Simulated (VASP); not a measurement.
# AlSi40H16Cl3 in VASP: notebook

The runs below take AlSi40H16Cl3 through single point, with PBE.

Everything below comes from runs of VASP 6.6.1. Logs are shortened: lines on timing, memory, paths and dates and some standing lists are left out, and cuts for length are marked.

### 1 The cell of the first run

The cell holds a slab with vacuum, 60 atoms: a = 7.679 Å, b = 15.358 Å, c = 19.256 Å, α = 90.00°, β = 90.00°, γ = 90.00°.

### 2 Single point, PBE

The input, INCAR:

```
PREC = Accurate
ENCUT = 520
EDIFF = 1E-7
ISMEAR = -1
SIGMA = 0.02
LREAL = Auto
LASPH = T
NELM = 80
ALGO = Normal
ISIF = 2
LWAVE = F
LCHARG = F
GGA = PE
NBANDS = 136
```

The input, KPOINTS:

```
Automatic mesh
0
Gamma
  1 1 1
```

The input, POSCAR:

```
AlSi40H16Cl3
1.0
    7.6791800000      0.0000000000      0.0000000000
    0.0000000000     15.3583590000      0.0000000000
    0.0000000000      0.0000000000     19.2555000000
H Si Al Cl
16 40 1 3
Direct
    0.4093926695      0.0000000000      0.0519332139
    0.0906086327      0.0000000000      0.0519332139
    0.9093939718      0.0000000000      0.0519332139
    0.5906099349      0.0000000000      0.0519332139
    0.4093926695      0.2500006674      0.0519332139
    0.0906086327      0.2500006674      0.0519332139
    0.9093939718      0.2500006674      0.0519332139
    0.5906099349      0.2500006674      0.0519332139
    0.4093926695      0.5000013348      0.0519332139
    0.0906086327      0.5000013348      0.0519332139
    0.9093939718      0.5000013348      0.0519332139
    0.5906099349      0.5000013348      0.0519332139
    0.4093926695      0.7500020022      0.0519332139
    0.0906086327      0.7500020022      0.0519332139
    0.9093939718      0.7500020022      0.0519332139
    0.5906099349      0.7500020022      0.0519332139
    0.2500006511      0.0000000000      0.0968814105
    0.7500019533      0.0000000000      0.0968814105
    0.2500006511      0.2500006674      0.0968814105
    0.7500019533      0.2500006674      0.0968814105
    0.2500006511      0.5000013348      0.0968814105
    0.7500019533      0.5000013348      0.0968814105
    0.2500006511      0.7500020022      0.0968814105
    0.7500019533      0.7500020022      0.0968814105
    0.2472659841      0.1247789559      0.1590818208
    0.7564479541      0.1257621338      0.1588273480
    0.2473571397      0.3763488013      0.1728856690
    0.7517990202      0.3750465789      0.1731816883
    0.2501048289      0.6269550022      0.1633870842
    0.7496503533      0.6270787133      0.1635792371
    0.2491672288      0.8742340246      0.1717379450
    0.7529710203      0.8763501361      0.1730310820
    0.0062767118      0.1277350009      0.2293941991
    0.5042465472      0.1316416682      0.2114876269
    0.0006771556      0.3738485342      0.2411311054
    0.4995325022      0.3826515580      0.2365090494
    0.0002734667      0.6308291140      0.2276128898
    0.4996106355      0.6305361139      0.2278050427
    0.0038936449      0.8648515118      0.2371789878
    0.5019416136      0.8648905785      0.2373607541
    0.0590948513     -0.0107758908      0.2872581860
    0.4845309004      0.0084839793      0.2721196541
    0.0099489789      0.2645074256      0.3137181584
    0.4856247672      0.2525204678      0.2792500844
   -0.0002344000      0.5094229143      0.3016229129
    0.4994283244      0.5092601365      0.3014930799
   -0.0007552890      0.7524697137      0.3070187739
    0.5004310356      0.7522548470      0.3071434136
    0.2650282973      0.0496472312      0.3512087456
    0.7814636459      0.0283493829      0.3079276051
    0.2429165614      0.1844077222      0.3175871829
    0.7687799999      0.1999171917      0.2921451014
    0.2502350511      0.5385406084      0.3681441666
    0.7492206199      0.5384689862      0.3692347641
    0.2502480734      0.6802810118      0.3290748098
    0.7494680422      0.6804828563      0.3280828854
    0.5339762839      0.1208332218      0.3596894394
    0.9764454017      0.0840324152      0.4097011244
    0.5415291737      0.2626647808      0.4077120823
    0.4885026787     -0.0411372074      0.4097686375
```

Potentials or basis: VASP PAW PBE potentials, release 64 (H, Si, Al, Cl).

Run with:

```console
$ cat potpaw_PBE.64/H/POTCAR potpaw_PBE.64/Si/POTCAR potpaw_PBE.64/Al/POTCAR potpaw_PBE.64/Cl/POTCAR > POTCAR
$ mpirun -np 1 vasp_gam > vasp.out
```

OUTCAR:

```text
PREC = Accurate
   ENCUT = 520
   EDIFF = 1E-7
   ISMEAR = -1
   LREAL = Auto
   LASPH = T
   NELM = 80
   ISIF = 2
   GGA = PE

 ion  position               nearest neighbor table
   1  0.409  0.000  0.052-  17 1.50
   2  0.091  0.000  0.052-  17 1.50
   3  0.909  0.000  0.052-  18 1.50
   4  0.591  0.000  0.052-  18 1.50
   5  0.409  0.250  0.052-  19 1.50
   6  0.091  0.250  0.052-  19 1.50
[... 8 lines left out ...]
  15  0.909  0.750  0.052-  24 1.50
  16  0.591  0.750  0.052-  24 1.50
  17  0.250  0.000  0.097-   1 1.50   2 1.50  25 2.26  31 2.41
[... 24 lines left out ...]
  42  0.485  0.008  0.272-  34 2.23  40 2.31  49 2.36  50 2.40  57 2.44  60 2.76
  43  0.010  0.265  0.314-  52 2.14  51 2.17  35 2.19  33 2.66
  44  0.486  0.253  0.279-  36 2.16  51 2.26  34 2.27  52 2.33  59 2.52  57 2.57
  45  1.000  0.509  0.302-  37 2.35  53 2.35  54 2.37  35 2.39
  46  0.499  0.509  0.301-  36 2.31  38 2.34  53 2.35  54 2.36
  47  0.999  0.752  0.307-  39 2.19  56 2.25  55 2.26  37 2.41
  48  0.500  0.752  0.307-  40 2.19  56 2.24  55 2.26  38 2.41
  49  0.265  0.050  0.351-  51 2.18  41 2.21  57 2.34  42 2.36  60 2.48  58 2.54
  50  0.781  0.028  0.308-  41 2.25  42 2.40  57 2.57  58 2.61  52 2.65  33 2.76
  51  0.243  0.184  0.318-  43 2.17  49 2.18  44 2.26  57 2.57  33 2.64  34 2.98
  52  0.769  0.200  0.292-  43 2.14  44 2.33  33 2.45  57 2.53  50 2.65  34 2.76  26 2.81
  53  0.250  0.539  0.368-  55 2.30  46 2.35  45 2.35
  54  0.749  0.538  0.369-  56 2.32  46 2.36  45 2.37
  55  0.250  0.680  0.329-  48 2.26  47 2.26  53 2.30  38 2.84  37 2.84
  56  0.749  0.680  0.328-  48 2.24  47 2.25  54 2.32  38 2.83  37 2.83
  57  0.534  0.121  0.360-  49 2.34  59 2.37  42 2.44  52 2.53  51 2.57  50 2.57  44 2.57  60 2.69
                            34 2.87
  58  0.976  0.084  0.410-  49 2.54  50 2.61  41 2.84
  59  0.542  0.263  0.408-  57 2.37  44 2.52
  60  0.489  0.959  0.410-  49 2.48  57 2.69  42 2.76

  LATTYP: Found a simple orthorhombic cell.
 ALAT       =     7.6791800000
 B/A-ratio  =     1.9999998698
 C/A-ratio  =     2.5074942898

  Lattice vectors:

 A1 = (   7.6791800000,   0.0000000000,   0.0000000000)
 A2 = (   0.0000000000,  15.3583590000,   0.0000000000)
 A3 = (   0.0000000000,   0.0000000000,  19.2555000000)

Analysis of symmetry for initial positions (statically):
=====================================================================
 Subroutine PRICEL returns:
 Original cell was already a primitive cell.

 Routine SETGRP: Setting up the symmetry group for a
 simple orthorhombic supercell.

 Subroutine GETGRP returns: Found  1 space group operations
 (whereof  1 operations were pure point group operations)
 out of a pool of  8 trial point group operations.

The static configuration has the point symmetry C_1 .

Analysis of symmetry for dynamics (positions and initial velocities):
=====================================================================
 Subroutine PRICEL returns:
 Original cell was already a primitive cell.

 Routine SETGRP: Setting up the symmetry group for a
 simple orthorhombic supercell.

 Subroutine GETGRP returns: Found  1 space group operations
 (whereof  1 operations were pure point group operations)
 out of a pool of  8 trial point group operations.

The dynamic configuration has the point symmetry C_1 .

 Subroutine INISYM returns: Found  1 space group operations
 (whereof  1 operations are pure point group operations),
 and found     1 'primitive' translations

----------------------------------------------------------------------------------------

                                     Primitive cell

  volume of cell :    2270.9860

  direct lattice vectors                    reciprocal lattice vectors
     7.679180000  0.000000000  0.000000000     0.130222237  0.000000000  0.000000000
     0.000000000 15.358359000  0.000000000     0.000000000  0.065111123  0.000000000
     0.000000000  0.000000000 19.255500000     0.000000000  0.000000000  0.051933214

  length of vectors
[... 48 lines left out ...]
   TEBEG  =    0.0;   TEEND  =   0.0 temperature during run
   PSTRESS=    0.0 pullay stress
   NELECT =     200.0000    total number of electrons
   NUPDOWN=      -1.0000    fix difference up-down
   EMIN   =  10.00;   EMAX   =-10.00  energy-range for DOS
   EFERMI =   0.00;   METHOD = LEGACY
   ISMEAR =    -1;   SIGMA  =   0.02  broadening in eV -4-tet -1-fermi 0-gaus
   EFERMI_NEDOS =   21; number of points for ismear=-14 and -15
   IALGO  =     38    algorithm
   IMIX   =      4    mixing-type and parameters
     AMIX     =   0.40;   BMIX     =  1.00
     AMIX_MAG =   1.60;   BMIX_MAG =  1.00
  volume/ion in A,a.u.               =      37.85       255.42
  Fermi-wavevector in a.u.,A,eV,Ry     =   0.728361  1.376403  7.218023  0.530510
  Thomas-Fermi vector in A             =   1.819815
   LORBIT       =      0    0 simple, 1 ext, 2 COOP (PROOUT), +10 PAW based schemes
   GGA     = PE    functional components
   LHFCALC =     F    Hartree Fock is set to
   AEXX    =    0.0000 exact exchange contribution
   IVDW    =     0    specifies the selected vdW correction
   LEPSILON=     F    determine dielectric tensor
   LRPA    =     F    only Hartree local field effects (RPA)
 non-spin polarized calculation
  energy-cutoff  :      520.00
  volume of cell :     2270.99
 maximum number of plane-waves:     30530
 NGX is ok and might be reduce to    60

 number of electron     200.0000005 magnetization

 Free energy of the ion-electron system (eV)
  ---------------------------------------------------
  ext. energy  EPLUGINS =         0.00000000
  ---------------------------------------------------
  free energy    TOTEN  =      -256.51327510 eV

  energy without entropy =     -256.51284019  energy(sigma->0) =     -256.51305764

 E-fermi :  -0.3265     XC(G=0):  -4.4413

 val. band max:       -0.4732708518   @ k =   0.0000   0.0000   0.0000
 cond. band min:      -0.1795137929   @ k =   0.0000   0.0000   0.0000
 fundamental gap:      0.2937570589
 Fermi energy:        -0.3265001861

 k-point     1 :       0.0000    0.0000    0.0000
  band No.  band energies     occupation
      1     -16.8642      2.00000
      2     -16.3128      2.00000
      3     -16.1280      2.00000
      4     -13.4039      2.00000
      5     -12.5276      2.00000
      6     -12.0316      2.00000
[... 104 lines left out ...]
    111       1.1542      0.00000
    112       1.2642      0.00000
 [bands above 112 left out]

------------------------ aborting loop because EDIFF is reached ----------------------------------------

  FORCE on cell =-STRESS in cart. coord.  units (eV):
  Direction    XX          YY          ZZ          XY          YZ          ZX
  --------------------------------------------------------------------------------------
  -------------------------------------------------------------------------------------
  Total      119.3520635     30.7778695     21.2409795      2.8563874    -10.5284408     -5.6990897
  in kB       84.2027066     21.7137420     14.9854800      2.0151771     -7.4277996     -4.0206995
  external PRESSURE =      40.3006429 kB  Pullay stress =       0.0000000 kB

 VOLUME and BASIS-vectors are now :
 -----------------------------------------------------------------------------
  energy-cutoff  :      520.00
  volume of cell :     2270.99
      direct lattice vectors                 reciprocal lattice vectors
     7.679180000  0.000000000  0.000000000     0.130222237  0.000000000  0.000000000
     0.000000000 15.358359000  0.000000000     0.000000000  0.065111123  0.000000000
     0.000000000  0.000000000 19.255500000     0.000000000  0.000000000  0.051933214

 POSITION                                       TOTAL-FORCE (eV/Angst)
 -----------------------------------------------------------------------------------
      3.14380      0.00000      1.00000        -0.870300     -0.102019      0.136442
      0.69580      0.00000      1.00000         0.877992     -0.198743      0.063149
      6.98340      0.00000      1.00000        -0.872591     -0.125307      0.110508
      4.53540      0.00000      1.00000         0.838424     -0.006289      0.184982
      3.14380      3.83960      1.00000        -0.968681      0.083321      0.090594
      0.69580      3.83960      1.00000         0.763441      0.136467      0.047597
[... 52 lines left out ...]
      4.15850      4.03410      7.85070         0.257207      0.069713      1.292988
      3.75130     14.72656      7.89030        -0.149470     -0.546013      1.698892
 -----------------------------------------------------------------------------------
    total drift:                               -0.001795      0.004627     -0.005485

  FREE ENERGIE OF THE ION-ELECTRON SYSTEM (eV)
  ---------------------------------------------------
  free  energy   TOTEN  =      -256.5132750970 eV

  energy  without entropy=     -256.5128401904  energy(sigma->0) =     -256.51305764
```

Run time: 15 min. Hardware: 1 thread of AMD EPYC 7R13 (Zen 3), shared host; peak memory 1.8 GiB.

Results:

```
Free energy   : -256.5133 eV
Largest force : 2.056 eV/Å
```

Forces in eV/Å, atoms in the order of the input:
```
H   -0.870 -0.102  0.136
H    0.878 -0.199  0.063
H   -0.873 -0.125  0.111
H    0.838 -0.006  0.185
H   -0.969  0.083  0.091
H    0.763  0.136  0.048
H   -0.802  0.234 -0.003
H    0.912  0.022  0.123
H   -0.926 -0.058  0.139
H    0.907 -0.018  0.098
H   -0.892 -0.041  0.129
H    0.918 -0.095  0.155
H   -0.962  0.022  0.017
H    0.933  0.063  0.059
H   -0.926  0.089  0.086
H    0.914  0.156  0.113
Si  -0.263 -0.673 -0.160
Si   0.247 -0.899 -0.088
Si   0.012  0.805 -0.161
Si   0.235  1.085 -0.424
Si  -0.095 -0.195  0.129
Si   0.078 -0.224  0.230
Si   0.132  0.571 -0.482
Si   0.068  0.643 -0.254
Si  -0.016  0.159 -0.160
Si   1.077  0.346  0.270
Si  -0.128 -0.110 -1.304
Si   0.131 -0.233 -1.130
Si   0.022 -0.059  0.129
Si  -0.004 -0.103  0.202
Si   0.510 -0.700 -1.508
Si  -0.058 -0.286 -1.216
Si   0.742 -0.287  0.358
Si  -0.304  0.238 -0.776
Si   0.124  1.913 -0.744
Si  -0.013  1.759 -0.405
Si   0.004  0.058  0.644
Si  -0.020  0.173  0.566
Si  -0.018 -0.042 -1.415
Si  -0.294  1.125 -0.940
Si  -1.059  0.995 -0.380
Si   0.404 -0.661  0.171
Si   0.007  0.082  1.212
Si   0.185 -1.079  0.067
Si  -0.062 -0.069  0.401
Si   0.063  0.411  0.665
Si   0.102 -1.517  0.656
Si  -0.109 -1.274  0.583
Si  -0.091 -1.415  0.845
Si  -0.794  1.626  0.556
Si   0.063  0.449 -1.230
Si  -0.931 -1.415 -0.454
Si  -0.067  0.207 -0.527
Si   0.072  0.277 -0.660
Si  -0.035 -0.650 -0.088
Si   0.034 -0.812  0.016
Al   0.936  0.235  1.189
Cl  -0.841 -0.137  1.076
Cl   0.257  0.070  1.293
Cl  -0.149 -0.546  1.699
```

Caveat: the k points lie up to 0.82 Å⁻¹ apart, too coarse for converged energies, forces and pressures; there is no dipole correction, which matters where the two faces differ.

### 3 Single point, PBE

The input, INCAR:

```
SYSTEM = AlSi40H16Cl3
ALGO     = Normal         ! electronic algorithm
EDIFF    = 1E-6           ! SCF threshold, eV
ENCUT    = 520            ! plane-wave cutoff, eV
GGA      = PE             ! functional
ISIF     = 2              ! what is computed and relaxed
ISMEAR   = -1             ! smearing method
LASPH    = .True.         ! aspherical terms in the spheres
LCHARG   = .False.        ! write CHGCAR
LREAL    = Auto         
LWAVE    = .False.        ! write WAVECAR
NBANDS   = 136            ! bands
NELM     = 80             ! most SCF steps
PREC     = Accurate       ! precision mode
SIGMA    = 0.02           ! smearing width, eV
```

The input, KPOINTS:

```
k-points
0
Gamma
  1 1 1
  0 0 0
```

The input, POSCAR:

```
AlSi40H16Cl3
1.0
    7.6791800000      0.0000000000      0.0000000000
    0.0000000000     15.3583590000      0.0000000000
    0.0000000000      0.0000000000     19.2555000000
H Si Al Cl
16 40 1 3
Direct
    0.4093926695      0.0000000000      0.0519332139
    0.0906086327      0.0000000000      0.0519332139
    0.9093939718      0.0000000000      0.0519332139
    0.5906099349      0.0000000000      0.0519332139
    0.4093926695      0.2500006674      0.0519332139
    0.0906086327      0.2500006674      0.0519332139
    0.9093939718      0.2500006674      0.0519332139
    0.5906099349      0.2500006674      0.0519332139
    0.4093926695      0.5000013348      0.0519332139
    0.0906086327      0.5000013348      0.0519332139
    0.9093939718      0.5000013348      0.0519332139
    0.5906099349      0.5000013348      0.0519332139
    0.4093926695      0.7500020022      0.0519332139
    0.0906086327      0.7500020022      0.0519332139
    0.9093939718      0.7500020022      0.0519332139
    0.5906099349      0.7500020022      0.0519332139
    0.2500006511      0.0000000000      0.0968814105
    0.7500019533      0.0000000000      0.0968814105
    0.2500006511      0.2500006674      0.0968814105
    0.7500019533      0.2500006674      0.0968814105
    0.2500006511      0.5000013348      0.0968814105
    0.7500019533      0.5000013348      0.0968814105
    0.2500006511      0.7500020022      0.0968814105
    0.7500019533      0.7500020022      0.0968814105
    0.2334884714      0.1253584449      0.1430967775
    0.8378628968      0.1178250880      0.1404533770
    0.2447526949      0.3784844462      0.1511983589
    0.7567083986      0.3790639352      0.1563553270
    0.2498574067      0.6240770905      0.1681909065
    0.7497024422      0.6246110017      0.1695307834
    0.2649631862      0.8766561584      0.1442600815
    0.7519552869      0.8737066245      0.1508088598
    0.0361366708      0.1000302181      0.2288852536
    0.5226339271      0.1296622901      0.1620212407
    0.0073054675      0.3956672715      0.2231777934
    0.4968759685      0.4137486303      0.2104749292
    0.0013543113      0.6318253141      0.2303705435
    0.4980740131      0.6359924260      0.2287138740
    0.0078524009      0.8300496166      0.2065020384
    0.4997538800      0.8485411755      0.2159123367
    0.1324229931     -0.0326662503      0.2316792605
    0.4925916569      0.0007292446      0.2287138740
   -0.0040629338      0.2919126972      0.3252005920
    0.4920447235      0.2712789823      0.2330139441
   -0.0019924002      0.5074500472      0.3002103295
    0.5006393912      0.5148792264      0.3055854172
    0.0007813334      0.7451902902      0.3130326400
    0.4999882800      0.7508549579      0.3126639142
    0.2852127441      0.0075138236      0.3447794137
    0.7649644884      0.0525316539      0.2554075459
    0.2384629609      0.2071575485      0.2662356210
    0.7827528460      0.2139225942      0.2454675288
    0.2435416281      0.5286762733      0.3657863987
    0.7552108428      0.5286632511      0.3655630859
    0.2518498069      0.6599793637      0.3046973592
    0.7477621309      0.6603765415      0.3035444418
    0.5332209949      0.1441625372      0.3192490457
    1.0578473222      0.0703721016      0.3895873906
    0.6391828294      0.3126505898      0.3919295786
    0.5607239315     -0.0964360841      0.3946716523
```

Potentials or basis: VASP PAW PBE potentials, release 64 (H, Si, Al, Cl).

Run with:

```console
$ cat potpaw_PBE.64/H/POTCAR potpaw_PBE.64/Si/POTCAR potpaw_PBE.64/Al/POTCAR potpaw_PBE.64/Cl/POTCAR > POTCAR
$ mpirun -np 1 vasp_gam > vasp.out
```

Wall time 19 min (1 thread of AMD EPYC 7R13 (Zen 3), shared host); peak memory 1.8 GiB.

It converged, with:

- Free energy: -250.4553 eV
- Largest force: 3.052 eV/Å

Forces on the atoms (eV/Å):
```
H   -0.363  0.122 -0.174
H    0.321 -0.362 -0.329
H   -0.347 -0.359 -0.551
H    0.530  0.248 -0.187
H   -0.762  0.116 -0.221
H    0.318  0.332 -0.354
H   -0.322  0.359 -0.320
H    0.619 -0.331 -0.018
H   -0.825  0.218  0.050
H    0.704  0.344 -0.102
H   -0.685  0.300 -0.028
H    0.832  0.149  0.102
H   -0.517 -0.284 -0.239
H    0.721 -0.178 -0.021
H   -0.746 -0.235 -0.017
H    0.576 -0.385 -0.129
Si  -0.291  0.470 -2.982
Si  -0.827 -1.620 -2.123
Si   0.069  1.479 -2.167
Si   0.145  0.215 -0.671
Si  -0.260  1.798 -1.782
Si   0.188  1.354 -1.299
Si  -0.123 -1.808 -1.584
Si  -0.138 -1.431 -1.703
Si   0.033  0.443  2.007
Si   0.966  2.537  1.363
Si  -0.299 -0.627  1.865
Si   0.167 -0.681  1.386
Si   0.027  0.197 -0.554
Si  -0.038  0.229 -0.658
Si   0.243 -1.867  2.403
Si   0.301 -0.030  2.295
Si   0.324  1.809  0.829
Si   0.190 -0.190  1.276
Si  -0.210 -1.089  0.436
Si   0.044  0.775  0.877
Si  -0.114  0.109 -0.372
Si   0.065 -0.426 -0.347
Si  -0.645  0.984  1.038
Si   0.337  0.535  0.790
Si   0.506 -2.221  1.207
Si  -0.629 -0.288 -0.269
Si  -0.011 -0.932 -1.466
Si   0.838 -1.400 -0.162
Si   0.094 -0.119 -0.233
Si  -0.067 -0.749 -0.826
Si   0.089  0.460 -0.373
Si   0.053  0.447  0.076
Si   0.642  0.097 -0.214
Si  -0.663  0.125  0.667
Si  -0.500 -0.007  0.134
Si   0.363  0.401  0.991
Si   0.272  0.387  0.065
Si  -0.268  0.244  0.223
Si   0.226  0.577  0.874
Si  -0.138  0.581  0.710
Al  -0.564 -0.269  0.633
Cl   0.018 -0.135  0.721
Cl   0.107 -0.545 -0.350
Cl  -0.575  0.129 -0.192
```

Levels at points of the mesh, in eV from the Fermi level:
| k point | band 97 | band 98 | band 99 | band 100 | band 101 | band 102 | band 103 | band 104 |
| --- | --- | --- | --- | --- | --- | --- | --- | --- |
| (0.00, 0.00, 0.00) | -0.47 | -0.37 | -0.17 | -0.05 | 0.05 | 0.25 | 0.45 | 0.67 |

Caveat: the k points lie up to 0.82 Å⁻¹ apart, too coarse for converged energies, forces and pressures; there is no dipole correction, which matters where the two faces differ.
